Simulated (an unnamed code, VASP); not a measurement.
# Hf31TiO63 in VASP and in the unnamed code

```
Hf O Ti
1.0
    10.32324    0.00000   -0.01007
     0.00000   10.42499    0.00000
    -1.78582    0.00000   10.55519
Hf O Ti
31 63 1
Direct
  0.13837 0.23003 0.35423
  0.36635 0.47975 0.39855
  0.36166 0.27138 0.14601
  0.13776 0.02187 0.10416
  0.13649 0.22830 0.85309
  0.36113 0.47827 0.89592
  0.36438 0.27436 0.64542
  0.13839 0.02310 0.60425
  0.13786 0.72803 0.35467
  0.36204 0.97899 0.39569
  0.36198 0.77132 0.14604
  0.13670 0.52098 0.10434
  0.13740 0.72804 0.85453
  0.36160 0.97782 0.89493
  0.36374 0.77147 0.64547
  0.13824 0.52192 0.60442
  0.63831 0.22896 0.35514
  0.86054 0.47754 0.39830
  0.86188 0.27175 0.14590
  0.63777 0.02126 0.10468
  0.63632 0.22807 0.85483
  0.85966 0.47833 0.89471
  0.86001 0.27498 0.64469
  0.63854 0.02177 0.60416
  0.63688 0.72760 0.35707
  0.86267 0.97919 0.39542
  0.86196 0.77212 0.14623
  0.63680 0.52148 0.10424
  0.63812 0.72642 0.85420
  0.86167 0.97818 0.89597
  0.86267 0.77195 0.64459
  0.22761 0.37261 0.48884
  0.27542 0.12173 0.26177
  0.27527 0.12831 0.01147
  0.22436 0.37868 0.23801
  0.03353 0.16468 0.17460
  0.46612 0.41438 0.07597
  0.46661 0.33588 0.32633
  0.03422 0.08663 0.42438
  0.22374 0.37123 0.98790
  0.27522 0.12144 0.76134
  0.27640 0.12968 0.51182
  0.22467 0.37886 0.73833
  0.03211 0.16441 0.67394
  0.47100 0.41891 0.57985
  0.46602 0.33532 0.82660
  0.03302 0.08537 0.92434
  0.22573 0.87165 0.48843
  0.27582 0.62147 0.26288
  0.27413 0.62823 0.01199
  0.22487 0.87883 0.23796
  0.03285 0.66347 0.17521
  0.46662 0.91312 0.07431
  0.46688 0.83634 0.32526
  0.03191 0.58805 0.42666
  0.22441 0.87135 0.98781
  0.27575 0.62179 0.76179
  0.27558 0.62919 0.51252
  0.22436 0.87784 0.73740
  0.03142 0.66171 0.67653
  0.46811 0.91299 0.57508
  0.46675 0.83563 0.82327
  0.03126 0.58628 0.92370
  0.72560 0.36925 0.48736
  0.77565 0.12219 0.26224
  0.77509 0.12828 0.01232
  0.72409 0.37911 0.23741
  0.53309 0.16396 0.17423
  0.96484 0.41443 0.07459
  0.96658 0.33748 0.32532
  0.53389 0.08565 0.42500
  0.72337 0.37088 0.98699
  0.77378 0.12298 0.76214
  0.77583 0.12732 0.51251
  0.72707 0.39462 0.73491
  0.53457 0.16586 0.67363
  0.96902 0.41234 0.57478
  0.96457 0.33501 0.82528
  0.53360 0.08564 0.92353
  0.72589 0.87025 0.48762
  0.77519 0.62239 0.26496
  0.77519 0.62858 0.00843
  0.72489 0.87926 0.23813
  0.53309 0.66295 0.17644
  0.96647 0.91393 0.07536
  0.96724 0.83701 0.32473
  0.53548 0.58716 0.42948
  0.72450 0.87124 0.98824
  0.53929 0.66080 0.67375
  0.77270 0.62387 0.52414
  0.72540 0.87616 0.73799
  0.96713 0.91395 0.57517
  0.96555 0.83487 0.82558
  0.53222 0.58622 0.92509
  0.63455 0.52699 0.60683
```

Alike in both runs: functional PBE; k mesh 1 × 1 × 1; occupations fermi-dirac, width 0.01 eV; no spin polarisation.

The unnamed code relaxed the structure, and its values are those at the end. VASP's run is a single point on that final structure, the one shown.

|  | VASP | unnamed code |
| --- | --- | --- |
| version | VASP 6.6.1 | unnamed code |
| potentials or method | VASP PAW PBE potentials, release 64 (Hf_pv, O, Ti_sv) | plane-wave PAW DFT |
| plane-wave cutoff (eV) | 520 | 420 |
| valence electrons in the cell | 700 | 1196 |

VASP gave:

| Item | Value |
| --- | --- |
| rms of the force components (eV/Å) | 0.044 |

Q: What did the unnamed code give for the same quantities?

A: rms of the force components (eV/Å): 0.003.

The functional is the same, so the differences come from potentials, cutoffs and numerics. VASP's potentials hold 700 valence electrons a cell and the unnamed code's 1196, so a difference there can come from the potentials and not from the codes.

Neither program's run includes spin-orbit coupling.

Run times:

- unnamed code: 31 s of wall time on 1 NVIDIA H100 GPU, with 4 threads of an AMD EPYC 7R13 (Zen 3).

Each time is that of a single run on a host shared with other jobs, which can slow it. The unnamed code's time covers its whole relaxation, of 8 steps. The unnamed code was a development build. These times show the scale of the cost.
